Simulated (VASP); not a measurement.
Al: single point with LDA

The system is Al.

```
Al
1.0
     0.00000    1.99178    1.99178
     1.99178    0.00000    1.99178
     1.99178    1.99178    0.00000
Al
1
Direct
  0.00000 0.00000 0.00000
```

| Quantity | Value |
| --- | --- |
| Program | VASP 6.6.1 |
| Task | single point |
| Functional | LDA |
| Potentials or basis | VASP PAW LDA potentials, release 64 (Al) |
| Cutoff | 500 eV |
| k mesh | 18 × 18 × 18 |
| Occupations | gaussian, width 0.1 eV |
| Spin | no spin polarisation |
| Dipole correction | no |
| Further INCAR settings | ALGO = Normal; EDIFF = 1e-06; NBANDS = 8 |

* Pressure: 0.1 GPa
* Band gap on the k mesh: zero (an odd number of electrons rules out a gap without spin polarisation)

Levels at points of the mesh, in eV from the Fermi level:
```
           k point  band 1  band 2  band 3  band 4  band 5  band 6
(0.00, 0.00, 0.00)  -11.39   12.82   12.82   12.82   14.47   14.47
(0.50, 0.00, 0.00)   -4.71   -4.44   11.64   11.64   11.71   11.71
(0.50, 0.50, 0.00)   -2.99   -1.61    5.31    5.75    5.75    9.37
```

Run time: 7.4 s on 1 thread of Intel Xeon 8481C, with other jobs on the host, peak memory 0.13 GiB.
